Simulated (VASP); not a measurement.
# HfN (Fm-3m) in VASP: further runs

Runs on HfN. Level: PBEsol. Tasks: single point, relaxation of cell and atoms.

All numbers are computed with VASP 6.6.1; they aren't measurements. Logs are shortened: lines on timing, memory, paths and dates and some standing lists are left out, and cuts for length are marked.

## Step 1: The cell of the first run

It takes space group Fm-3m (No. 225, cubic). Conventional cell: a = 4.500 Å, b = 4.500 Å, c = 4.500 Å, α = 90.00°, β = 90.00°, γ = 90.00°. Hf (site symmetry m-3m) has 6 N at 2.25 Å within 3.0 Å. Within 3.0 Å of N (site symmetry m-3m) lie 6 Hf at 2.25 Å.

## Step 2: Single point, PBEsol

INCAR

```
SYSTEM = HfN
PREC = Accurate
ENCUT = 600
EDIFF = 1E-6
ISMEAR = 0
SIGMA = 0.1
LREAL = .False.
LASPH = .True.
NELM = 120
ALGO = Normal
ISIF = 2
LWAVE = .False.
LCHARG = .False.
GGA = PS
NBANDS = 14
GGA_COMPAT = .False.
```

KPOINTS

```
Automatic mesh
0
Gamma
  8 8 8
  0 0 0
```

POSCAR

```
HfN
1.0
    0.0000000000      2.2500000000      2.2500000000
    2.2500000000      0.0000000000      2.2500000000
    2.2500000000      2.2500000000      0.0000000000
Hf N
1 1
Direct
    0.0000000000      0.0000000000      0.0000000000
    0.5000000000      0.5000000000      0.5000000000
```

Potentials or basis: VASP PAW PBE potentials, release 64 (Hf_pv, N).

Launch:

```console
> cat potpaw_PBE.64/Hf_pv/POTCAR potpaw_PBE.64/N/POTCAR > POTCAR
> mpirun -np 1 vasp_std > vasp.out
```

OUTCAR:

```text
SYSTEM = HfN
   PREC = Accurate
   ENCUT = 600
   EDIFF = 1E-6
   ISMEAR = 0
   LREAL = .False.
   LASPH = .True.
   NELM = 120
   ISIF = 2
   GGA = PS

 ion  position               nearest neighbor table
   1  0.000  0.000  0.000-   2 2.25   2 2.25   2 2.25   2 2.25   2 2.25   2 2.25
   2  0.500  0.500  0.500-   1 2.25   1 2.25   1 2.25   1 2.25   1 2.25   1 2.25

  LATTYP: Found a face centered cubic cell.
 ALAT       =     4.5000000000

  Lattice vectors:

 A1 = (   0.0000000000,   2.2500000000,   2.2500000000)
 A2 = (   2.2500000000,   0.0000000000,   2.2500000000)
 A3 = (   2.2500000000,   2.2500000000,   0.0000000000)

Analysis of symmetry for initial positions (statically):
=====================================================================
 Subroutine PRICEL returns:
 Original cell was already a primitive cell.

 Routine SETGRP: Setting up the symmetry group for a
 face centered cubic supercell.

 Subroutine GETGRP returns: Found 48 space group operations
 (whereof 48 operations were pure point group operations)
 out of a pool of 48 trial point group operations.

The static configuration has the point symmetry O_h .

Analysis of symmetry for dynamics (positions and initial velocities):
=====================================================================
 Subroutine PRICEL returns:
 Original cell was already a primitive cell.

 Routine SETGRP: Setting up the symmetry group for a
 face centered cubic supercell.

 Subroutine GETGRP returns: Found 48 space group operations
 (whereof 48 operations were pure point group operations)
 out of a pool of 48 trial point group operations.

The dynamic configuration has the point symmetry O_h .

 Subroutine INISYM returns: Found 48 space group operations
 (whereof 48 operations are pure point group operations),
 and found     1 'primitive' translations

----------------------------------------------------------------------------------------

                                     Primitive cell

  volume of cell :      22.7812

  direct lattice vectors                    reciprocal lattice vectors
     0.000000000  2.250000000  2.250000000    -0.222222222  0.222222222  0.222222222
     2.250000000  0.000000000  2.250000000     0.222222222 -0.222222222  0.222222222
     2.250000000  2.250000000  0.000000000     0.222222222  0.222222222 -0.222222222

  length of vectors
     3.181980515  3.181980515  3.181980515     0.384900179  0.384900179  0.384900179

  position of ions in fractional coordinates (direct lattice)
     0.000000000  0.000000000  0.000000000
     0.500000000  0.500000000  0.500000000

  ion indices of the primitive-cell ions
   primitive index   ion index
                 1           1
                 2           2

[... 88 lines left out ...]
   IALGO  =     38    algorithm
   IMIX   =      4    mixing-type and parameters
     AMIX     =   0.40;   BMIX     =  1.00
     AMIX_MAG =   1.60;   BMIX_MAG =  1.00
  volume/ion in A,a.u.               =      11.39        76.87
  Fermi-wavevector in a.u.,A,eV,Ry     =   1.424228  2.691400 27.598388  2.028424
  Thomas-Fermi vector in A             =   2.544741
   LORBIT       =      0    0 simple, 1 ext, 2 COOP (PROOUT), +10 PAW based schemes
   GGA     = PS    functional components
   LHFCALC =     F    Hartree Fock is set to
   AEXX    =    0.0000 exact exchange contribution
   IVDW    =     0    specifies the selected vdW correction
   LEPSILON=     F    determine dielectric tensor
   LRPA    =     F    only Hartree local field effects (RPA)
 non-spin polarized calculation
 Gauss-broadening in eV      SIGMA  =   0.10
  energy-cutoff  :      600.00
  volume of cell :       22.78
 maximum number of plane-waves:       778
 NGX is ok and might be reduce to    28
   NGX = 13   NGY = 13   NGZ = 13

 number of electron      15.0000002 magnetization

 Free energy of the ion-electron system (eV)
  ---------------------------------------------------
  ext. energy  EPLUGINS =         0.00000000
  ---------------------------------------------------
  free energy    TOTEN  =       -22.98002244 eV

  energy without entropy =      -22.97589404  energy(sigma->0) =      -22.97795824

 E-fermi :   8.2880     XC(G=0): -12.9571

 val. band max:        8.2479454822   @ k =   0.1250   0.0000   0.0000
 cond. band min:       8.2987698814   @ k =   0.3750   0.1250   0.0000
 fundamental gap:      0.0508243992
 Fermi energy:         8.2880143790

 k-point     1 :       0.0000    0.0000    0.0000
  band No.  band energies     occupation
      1     -22.7182      2.00000
      2     -22.7182      2.00000
      3     -22.7182      2.00000
      4      -9.1963      2.00000
      5       5.3191      2.00000
      6       5.3191      2.00000
      7       5.3191      2.00000
      8       7.9234      2.00000
      9       7.9234      2.00000
     10       7.9234      2.00000
     11      10.2367      0.00000
     12      10.2733      0.00000
     13      10.2733      0.00000
     14      17.8708      0.00000
[... 377 lines left out ...]
      1     -23.5687      2.00000
      2     -23.0624      2.00000
      3     -22.8953      2.00000
      4      -6.9175      2.00000
      5       0.5163      2.00000
      6       2.5265      2.00000
      7       2.5827      2.00000
      8       9.9672      0.00000
      9      10.4029      0.00000
     10      12.7494      0.00000
     11      14.7900      0.00000
     12      16.2120      0.00000
     13      17.8162      0.00000
     14      19.1339      0.00000

 [... further k-points ...]

------------------------ aborting loop because EDIFF is reached ----------------------------------------

  FORCE on cell =-STRESS in cart. coord.  units (eV):
  Direction    XX          YY          ZZ          XY          YZ          ZX
  --------------------------------------------------------------------------------------
  -------------------------------------------------------------------------------------
  Total       -0.2476286     -0.2476286     -0.2476286      0.0000000     -0.0000000      0.0000000
  in kB      -17.4154161    -17.4154161    -17.4154161      0.0000000     -0.0000000      0.0000000
  external PRESSURE =     -17.4154161 kB  Pullay stress =       0.0000000 kB

 VOLUME and BASIS-vectors are now :
 -----------------------------------------------------------------------------
  energy-cutoff  :      600.00
  volume of cell :       22.78
      direct lattice vectors                 reciprocal lattice vectors
     0.000000000  2.250000000  2.250000000    -0.222222222  0.222222222  0.222222222
     2.250000000  0.000000000  2.250000000     0.222222222 -0.222222222  0.222222222
     2.250000000  2.250000000  0.000000000     0.222222222  0.222222222 -0.222222222

 POSITION                                       TOTAL-FORCE (eV/Angst)
 -----------------------------------------------------------------------------------
      0.00000      0.00000      0.00000        -0.000000      0.000000      0.000000
      2.25000      2.25000      2.25000         0.000000     -0.000000     -0.000000
 -----------------------------------------------------------------------------------
    total drift:                                0.000000      0.000000      0.000000

  FREE ENERGIE OF THE ION-ELECTRON SYSTEM (eV)
  ---------------------------------------------------
  free  energy   TOTEN  =       -22.9800224369 eV

  energy  without entropy=      -22.9758940425  energy(sigma->0) =      -22.97795824
```

OSZICAR:

```text
N       E                     dE             d eps       ncg     rms          rms(c)
DAV:   1     0.402732283121E+02    0.40273E+02   -0.82930E+03   812   0.112E+03
DAV:   2    -0.236108943458E+02   -0.63884E+02   -0.60145E+02  1086   0.260E+02
DAV:   3    -0.257157791296E+02   -0.21049E+01   -0.20981E+01   908   0.391E+01
DAV:   4    -0.257236948404E+02   -0.79157E-02   -0.79146E-02   998   0.280E+00
DAV:   5    -0.257237447537E+02   -0.49913E-04   -0.49913E-04   946   0.198E-01    0.515E+01
DAV:   6    -0.230922007089E+02    0.26315E+01   -0.72397E+00   926   0.217E+01    0.425E+01
DAV:   7    -0.230102676291E+02    0.81933E-01   -0.46660E-01  1016   0.600E+00    0.260E+01
DAV:   8    -0.229858246510E+02    0.24443E-01   -0.10606E-01   974   0.280E+00    0.549E+00
DAV:   9    -0.229802353969E+02    0.55893E-02   -0.16382E-02   908   0.104E+00    0.208E+00
DAV:  10    -0.229800609261E+02    0.17447E-03   -0.12593E-03  1080   0.338E-01    0.485E-01
DAV:  11    -0.229800239273E+02    0.36999E-04   -0.92850E-05  1012   0.968E-02    0.842E-02
DAV:  12    -0.229800227991E+02    0.11281E-05   -0.72300E-06   996   0.231E-02    0.327E-02
DAV:  13    -0.229800224369E+02    0.36220E-06   -0.21535E-07   646   0.461E-03
   1 F= -.22980022E+02 E0= -.22977958E+02  d E =-.412839E-02
```

Wall time 17 s (1 thread of Intel Xeon 8481C, shared host); peak memory 0.16 GiB.

Results:

```
Free energy            : -22.9800 eV
Pressure               : -1.7 GPa
Band gap on the k mesh : zero (an odd number of electrons rules out a gap without spin polarisation)
```

Caveat: the PAW data sets were made with another functional, which shifts forces and pressure a little; spin-orbit coupling is left out, which moves the levels of the heavy elements; an odd number of electrons without spin polarisation forces a metal; a magnetic or distorted state may lie lower.

## Step 3: Relaxation of cell and atoms, PBEsol

INCAR

```
ALGO     = Normal         # electronic algorithm
EDIFF    = 1E-7           # SCF threshold, eV
EDIFFG   = -0.002         # ionic threshold
ENCUT    = 600            # plane-wave cutoff, eV
GGA      = PS             # functional
GGA_COMPAT= False        
IBRION   = 2              # ionic algorithm
ISIF     = 3              # what is computed and relaxed
ISMEAR   = 0              # smearing method
LASPH    = True           # aspherical terms in the spheres
LCHARG   = False          # write CHGCAR
LREAL    = False          # projectors in reciprocal space
LWAVE    = False          # write WAVECAR
NELM     = 120            # most SCF steps
NELMIN   = 4            
NSW      = 100            # ionic steps
PREC     = Accurate       # precision mode
SIGMA    = 0.1            # smearing width, eV
```

KPOINTS

```
k-points
0
Gamma
  16 16 16
```

POSCAR is that of step 2.

Potentials or basis: VASP PAW PBE potentials, release 64 (Hf_pv, N).

Launch:

```console
> cat potpaw_PBE.64/Hf_pv/POTCAR potpaw_PBE.64/N/POTCAR > POTCAR
> mpirun -np 1 vasp_std > vasp.out
```

It took 3.3 min on 1 thread of Intel Xeon 8481C, shared host; peak memory 0.2 GiB.

It converged, with:

| Property | Result |
| --- | --- |
| Free energy | -22.9982 eV |
| Relaxed volume | 11.31 Å³/atom |
| Relaxed cell | a = 3.175 Å, b = 3.175 Å, c = 3.175 Å, α = 60.00°, β = 60.00°, γ = 60.00° |
| Space group after relaxing (to 0.1 Å) | Fm-3m (No. 225) |
| Energy gained by relaxing | 0.5 meV/atom |
| Ionic steps | 3 |
| Pressure after relaxing | 0.0 GPa |
| Band gap on the k mesh | zero (an odd number of electrons rules out a gap without spin polarisation) |

Step by step:
```
step  energy change (eV)  largest force (eV/Å)  pressure (GPa)  volume (Å³)
   1              0.0000                0.0000           -1.99        22.78
   2              0.0029                0.0000            4.11        22.32
   3             -0.0010                0.0000            0.00        22.62
```

Final structure:
```xyz
2
Lattice="0.0000 2.2448 2.2448 2.2448 0.0000 2.2448 2.2448 2.2448 0.0000" Properties=species:S:1:pos:R:3 pbc="T T T"
Hf    0.0000    0.0000    0.0000
N     2.2448    2.2448    2.2448
```

Levels at points of the mesh, in eV from the Fermi level:
| k point | band 4 | band 5 | band 6 | band 7 | band 8 | band 9 | band 10 | band 11 |
| --- | --- | --- | --- | --- | --- | --- | --- | --- |
| (0.00, 0.00, 0.00) | -17.54 | -3.00 | -3.00 | -3.00 | -0.37 | -0.37 | -0.37 | 2.00 |
| (0.50, 0.00, 0.00) | -14.66 | -9.01 | -6.26 | -6.26 | 3.39 | 3.82 | 3.82 | 4.52 |
| (0.50, 0.50, 0.00) | -16.42 | -5.38 | -3.92 | -3.66 | -3.66 | 4.20 | 5.70 | 5.70 |

Caveat: the PAW data sets were made with another functional, which shifts forces and pressure a little; spin-orbit coupling is left out, which moves the levels of the heavy elements; an odd number of electrons without spin polarisation forces a metal; a magnetic or distorted state may lie lower.

The gap in the log of VASP goes by the Fermi energy; the results here count the filled bands.